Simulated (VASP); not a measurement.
# Mo (Im-3m) in VASP: single point with PBEsol+D4

Aim: the single point of Mo with PBEsol+D4.

All numbers are computed with VASP 6.6.1; they aren't measurements. Logs are shortened: lines on timing, memory, paths and dates and some standing lists are left out, and cuts for length are marked.

## (1) The cell of the first run

It takes space group Im-3m (No. 229, cubic). Conventional cell: a = 3.117 Å, b = 3.117 Å, c = 3.117 Å, α = 90.00°, β = 90.00°, γ = 90.00°. Within 3.6 Å of Mo (site symmetry m-3m) lie 14 Mo at 2.70 to 3.12 Å.

## (2) Single point, PBEsol+D4

INCAR reads:

```
SYSTEM = Mo
ALGO = Normal ; EDIFF = 1E-6
ENCUT = 500 ; GGA = PS
GGA_COMPAT = .FALSE. ; ISIF = 2
ISMEAR = 0 ; IVDW = 13
LASPH = .TRUE. ; LCHARG = .FALSE.
LREAL = .FALSE. ; LWAVE = .FALSE.
NBANDS = 13 ; NELM = 120
PREC = Accurate ; SIGMA = 0.1
```

KPOINTS reads:

```
k-points
0
G
  18 18 18
  0 0 0
```

POSCAR reads:

```
Mo
1.0
   -1.5583631748      1.5583631748      1.5583631748
    1.5583631748     -1.5583631748      1.5583631748
    1.5583631748      1.5583631748     -1.5583631748
Mo
1
Direct
    0.0000000000      0.0000000000      0.0000000000
```

Potentials or basis: VASP PAW PBE potentials, release 64 (Mo_sv).

On the command line:

```bash
> cat potpaw_PBE.64/Mo_sv/POTCAR > POTCAR
> mpirun -np 1 vasp_std > vasp.out
```

OUTCAR:

```text
SYSTEM = Mo
   EDIFF = 1E-6
   ENCUT = 500
   GGA = PS
   ISIF = 2
   ISMEAR = 0
   IVDW = 13
   LASPH = .TRUE.
   LREAL = .FALSE.
   NELM = 120
   PREC = Accurate

 ion  position               nearest neighbor table
   1  0.000  0.000  0.000-

  LATTYP: Found a body centered cubic cell.
 ALAT       =     3.1167263496

  Lattice vectors:

 A1 = (  -1.5583631748,   1.5583631748,   1.5583631748)
 A2 = (   1.5583631748,  -1.5583631748,   1.5583631748)
 A3 = (   1.5583631748,   1.5583631748,  -1.5583631748)

Analysis of symmetry for initial positions (statically):
=====================================================================
 Subroutine PRICEL returns:
 Original cell was already a primitive cell.

 Routine SETGRP: Setting up the symmetry group for a
 body centered cubic supercell.

 Subroutine GETGRP returns: Found 48 space group operations
 (whereof 48 operations were pure point group operations)
 out of a pool of 48 trial point group operations.

The static configuration has the point symmetry O_h .

Analysis of symmetry for dynamics (positions and initial velocities):
=====================================================================
 Subroutine PRICEL returns:
 Original cell was already a primitive cell.

 Routine SETGRP: Setting up the symmetry group for a
 body centered cubic supercell.

 Subroutine GETGRP returns: Found 48 space group operations
 (whereof 48 operations were pure point group operations)
 out of a pool of 48 trial point group operations.

The dynamic configuration has the point symmetry O_h .

 Subroutine INISYM returns: Found 48 space group operations
 (whereof 48 operations are pure point group operations),
 and found     1 'primitive' translations

----------------------------------------------------------------------------------------

                                     Primitive cell

  volume of cell :      15.1379

  direct lattice vectors                    reciprocal lattice vectors
    -1.558363175  1.558363175  1.558363175     0.000000000  0.320849471  0.320849471
     1.558363175 -1.558363175  1.558363175     0.320849471  0.000000000  0.320849471
     1.558363175  1.558363175 -1.558363175     0.320849471  0.320849471  0.000000000

  length of vectors
     2.699164195  2.699164195  2.699164195     0.453749673  0.453749673  0.453749673

  position of ions in fractional coordinates (direct lattice)
     0.000000000  0.000000000  0.000000000

  ion indices of the primitive-cell ions
   primitive index   ion index
                 1           1

----------------------------------------------------------------------------------------

 KPOINTS: k-points

Automatic generation of k-mesh.
 Grid dimensions read from file:
 generate k-points for:   18   18   18

 Generating k-lattice:

  Cartesian coordinates                     Fractional coordinates (reciprocal lattice)
     0.000000000  0.017824971  0.017824971     0.055555556  0.000000000  0.000000000
     0.017824971  0.000000000  0.017824971     0.000000000  0.055555556  0.000000000
     0.017824971  0.017824971  0.000000000     0.000000000  0.000000000  0.055555556

  Length of vectors
     0.025208315  0.025208315  0.025208315

  Shift w.r.t. Gamma in fractional coordinates (k-lattice)
     0.000000000  0.000000000  0.000000000

 Subroutine IBZKPT returns following result:
 ===========================================

 Found    195 irreducible k-points:

 Following reciprocal coordinates:
            Coordinates               Weight
  0.000000  0.000000  0.000000      1.000000
  0.055556  0.000000  0.000000     12.000000
  0.111111  0.000000  0.000000     12.000000
  0.166667  0.000000  0.000000     12.000000
  0.222222  0.000000  0.000000     12.000000
  0.277778  0.000000  0.000000     12.000000
[... 16 lines left out ...]
  0.333333  0.111111 -0.000000     48.000000
  0.388889  0.111111 -0.000000     48.000000
 [... further k-points ...]
   k-points           NKPTS =    195   k-points in BZ     NKDIM =    195   number of bands    NBANDS=     13
   number of dos      NEDOS =    301   number of ions     NIONS =      1
   total plane-waves  NPLWV =   8000
   dimension x,y,z NGX =    20 NGY =   20 NGZ =   20
   dimension x,y,z NGXF=    40 NGYF=   40 NGZF=   40
   ions per type =               1
   NGX,Y,Z   is equivalent  to a cutoff of  12.32, 12.32, 12.32 a.u.
   NGXF,Y,Z  is equivalent  to a cutoff of  24.64, 24.64, 24.64 a.u.
 SYSTEM =  Mo
   PREC   = accura    normal or accurate (medium, high low for compatibility)
   ISTART =      0    job   : 0-new  1-cont  2-samecut
   ICHARG =      2    charge: 1-file 2-atom 10-const
   ISPIN  =      1    spin polarized calculation?
   LNONCOLLINEAR =      F non collinear calculations
   LSORBIT =      F    spin-orbit coupling
   LASPH  =      T    aspherical Exc in radial PAW
   ENCUT  =  500.0 eV  36.75 Ry    6.06 a.u.   4.92  4.92  4.92*2*pi/ulx,y,z
   NELM   =    120;   NELMIN=  2; NELMDL= -5     # of ELM steps
   EDIFF  = 0.1E-05   stopping-criterion for ELM
   LREAL  =      F    real-space projection
   EDIFFG = 0.1E-04   stopping-criterion for IOM
   NSW    =      0    number of steps for IOM
   IBRION =     -1    ionic relax: 0-MD 1-quasi-New 2-CG
   NFREE  =      0    steps in history (QN), initial steepest desc. (CG)
   ISIF   =      2    stress and relaxation
   ISYM   =      2    0-nonsym 1-usesym 2-fastsym
   POTIM  = 0.5000    time-step for ionic-motion
   TEBEG  =    0.0;   TEEND  =   0.0 temperature during run
   PSTRESS=    0.0 pullay stress
   NELECT =      14.0000    total number of electrons
   NUPDOWN=      -1.0000    fix difference up-down
   EMIN   =  10.00;   EMAX   =-10.00  energy-range for DOS
   EFERMI =   0.00;   METHOD = LEGACY
   ISMEAR =     0;   SIGMA  =   0.10  broadening in eV -4-tet -1-fermi 0-gaus
   EFERMI_NEDOS =   21; number of points for ismear=-14 and -15
   IALGO  =     38    algorithm
   IMIX   =      4    mixing-type and parameters
     AMIX     =   0.40;   BMIX     =  1.00
     AMIX_MAG =   1.60;   BMIX_MAG =  1.00
  volume/ion in A,a.u.               =      15.14       102.16
  Fermi-wavevector in a.u.,A,eV,Ry     =   1.595005  3.014123 34.613798  2.544042
  Thomas-Fermi vector in A             =   2.692991
   LORBIT       =      0    0 simple, 1 ext, 2 COOP (PROOUT), +10 PAW based schemes
   GGA     = PS    functional components
   LHFCALC =     F    Hartree Fock is set to
   AEXX    =    0.0000 exact exchange contribution
   IVDW    =    13    specifies the selected vdW correction
   LEPSILON=     F    determine dielectric tensor
   LRPA    =     F    only Hartree local field effects (RPA)
 non-spin polarized calculation
 Gauss-broadening in eV      SIGMA  =   0.10
  energy-cutoff  :      500.00
  volume of cell :       15.14
 maximum number of plane-waves:       395
   NGX =  9   NGY =  9   NGZ =  9

 number of electron      13.9999997 magnetization

 Free energy of the ion-electron system (eV)
  ---------------------------------------------------
  ext. energy  EPLUGINS =         0.00000000
  ---------------------------------------------------
  free energy    TOTEN  =       -11.77523964 eV

  energy without entropy =      -11.77303903  energy(sigma->0) =      -11.77413934

 E-fermi :  13.0107     XC(G=0): -13.7109

 val. band max:       13.0048095184   @ k =  -0.3889   0.4444   0.2778
 cond. band min:      13.0310023787   @ k =   0.3889   0.1111  -0.0000
 fundamental gap:      0.0261928603
 Fermi energy:        13.0107140476

 k-point     1 :       0.0000    0.0000    0.0000
  band No.  band energies     occupation
      1     -48.2121      2.00000
      2     -21.4208      2.00000
      3     -21.4208      2.00000
      4     -21.4208      2.00000
      5       5.5991      2.00000
      6      11.5576      2.00000
      7      11.5576      2.00000
      8      11.5576      2.00000
      9      14.6937      0.00000
     10      14.6937      0.00000
     11      27.8416      0.00000
     12      27.8416      0.00000
     13      27.8416      0.00000

 k-point     2 :       0.0556    0.0000    0.0000
  band No.  band energies     occupation
      1     -48.2032      2.00000
      2     -21.4715      2.00000
      3     -21.4363      2.00000
      4     -21.4212      2.00000
      5       5.7419      2.00000
      6      11.4754      2.00000
      7      11.5443      2.00000
      8      11.6921      2.00000
      9      14.5693      0.00000
     10      14.6953      0.00000
     11      27.9528      0.00000
     12      28.0826      0.00000
     13      28.1400      0.00000

 k-point     3 :       0.1111    0.0000    0.0000
  band No.  band energies     occupation
      1     -48.1774      2.00000
      2     -21.6160      2.00000
      3     -21.4807      2.00000
      4     -21.4224      2.00000
      5       6.1482      2.00000
      6      11.2477      2.00000
      7      11.4858      2.00000
      8      12.0901      2.00000
      9      14.2976      0.00000
     10      14.7059      0.00000
     11      28.2228      0.00000
     12      28.7847      0.00000
     13      28.8891      0.00000

 k-point     4 :       0.1667    0.0000    0.0000
  band No.  band energies     occupation
      1     -48.1377      2.00000
      2     -21.8334      2.00000
      3     -21.5481      2.00000
      4     -21.4243      2.00000
      5       6.7423      2.00000
      6      10.9207      2.00000
      7      11.3651      2.00000
      8      12.7349      1.99990
      9      14.0904      0.00000
     10      14.7395      0.00000
     11      28.4315      0.00000
     12      29.6630      0.00000
     13      29.8941      0.00000

 k-point     5 :       0.2222    0.0000    0.0000
  band No.  band energies     occupation
      1     -48.0886      2.00000
      2     -22.0938      2.00000
      3     -21.6298      2.00000
      4     -21.4267      2.00000
      5       7.3621      2.00000
      6      10.5503      2.00000
      7      11.2940      2.00000
      8      13.5964      0.00000
      9      14.0812      0.00000
     10      14.8105      0.00000
     11      28.2280      0.00000
     12      29.8220      0.00000
     13      31.3408      0.00000
[... 257 lines left out ...]
 k-point    22 :       0.2778    0.1111    0.0000
  band No.  band energies     occupation
      1     -47.9725      2.00000
      2     -22.6086      2.00000
      3     -21.8293      2.00000
      4     -21.4968      2.00000
      5       8.1795      2.00000
      6       9.9354      2.00000
      7      11.5924      2.00000
      8      14.1961      0.00000
      9      15.3618      0.00000
     10      16.5597      0.00000
     11      26.8553      0.00000
     12      27.9649      0.00000
     13      32.6338      0.00000

 k-point    23 :       0.3333    0.1111   -0.0000
  band No.  band energies     occupation
      1     -47.9339      2.00000
      2     -22.7764      2.00000
      3     -21.9082      2.00000
      4     -21.5006      2.00000
      5       8.0254      2.00000
      6       9.7203      2.00000
      7      12.3786      2.00000
      8      14.4867      0.00000
      9      15.5445      0.00000
     10      17.7308      0.00000
     11      25.9410      0.00000
     12      26.7318      0.00000
     13      31.3317      0.00000

 k-point    24 :       0.3889    0.1111   -0.0000
  band No.  band energies     occupation
      1     -47.9085      2.00000
      2     -22.8844      2.00000
      3     -21.9596      2.00000
      4     -21.5030      2.00000
      5       7.8735      2.00000
      6       9.5883      2.00000
      7      13.0310      0.77417
      8      14.6137      0.00000
      9      15.8168      0.00000
     10      18.6479      0.00000
     11      25.1139      0.00000
     12      25.9193      0.00000
     13      30.3789      0.00000

 [... further k-points ...]

------------------------ aborting loop because EDIFF is reached ----------------------------------------

  DFT-D4 for vdW energy calculation

  Edisp (eV):   -0.36647

  FORCE on cell =-STRESS in cart. coord.  units (eV):
  Direction    XX          YY          ZZ          XY          YZ          ZX
  --------------------------------------------------------------------------------------
  -------------------------------------------------------------------------------------
  Total       0.05431     0.05431     0.05431     0.00000     0.00000     0.00000
  in kB       5.74852     5.74852     5.74852     0.00000     0.00000     0.00000
  external pressure =        5.75 kB  Pullay stress =        0.00 kB

 VOLUME and BASIS-vectors are now :
 -----------------------------------------------------------------------------
  energy-cutoff  :      500.00
  volume of cell :       15.14
      direct lattice vectors                 reciprocal lattice vectors
    -1.558363175  1.558363175  1.558363175     0.000000000  0.320849471  0.320849471
     1.558363175 -1.558363175  1.558363175     0.320849471  0.000000000  0.320849471
     1.558363175  1.558363175 -1.558363175     0.320849471  0.320849471  0.000000000

 POSITION                                       TOTAL-FORCE (eV/Angst)
 -----------------------------------------------------------------------------------
      0.00000      0.00000      0.00000         0.000000      0.000000     -0.000000
 -----------------------------------------------------------------------------------
    total drift:                                0.000000     -0.000000     -0.000000

  FREE ENERGIE OF THE ION-ELECTRON SYSTEM (eV)
  ---------------------------------------------------
  free  energy   TOTEN  =       -12.1417118874 eV

  energy  without entropy=      -12.1395112706  energy(sigma->0) =      -12.14061158
```

It used 22 s of CPU time on 1 thread of Intel Xeon 8481C, on a shared host.

What came out:

```yaml
Free_energy: -12.1417 eV
Pressure: 0.6 GPa
Band_gap_on_the_k_mesh: zero (bands 7 and 8 overlap by 5.63 eV)
Dispersion_energy_per_atom: -0.366 eV
```

Levels at points of the mesh, in eV from the Fermi level:
| k point | band 3 | band 4 | band 5 | band 6 | band 7 | band 8 | band 9 | band 10 | band 11 | band 12 |
| --- | --- | --- | --- | --- | --- | --- | --- | --- | --- | --- |
| (0.00, 0.00, 0.00) | -34.43 | -34.43 | -7.41 | -1.45 | -1.45 | -1.45 | 1.68 | 1.68 | 14.83 | 14.83 |
| (0.50, 0.00, 0.00) | -34.93 | -34.45 | -5.57 | -3.59 | 1.71 | 1.74 | 2.39 | 4.99 | 11.97 | 12.12 |
| (0.50, 0.50, 0.50) | -35.50 | -35.50 | -5.74 | -5.74 | 4.17 | 4.17 | 4.17 | 9.25 | 9.25 | 9.25 |

Caveat: the PAW data sets were made with another functional, which shifts forces and pressure a little.

The gap in the log of VASP goes by the Fermi energy; the results here count the filled bands.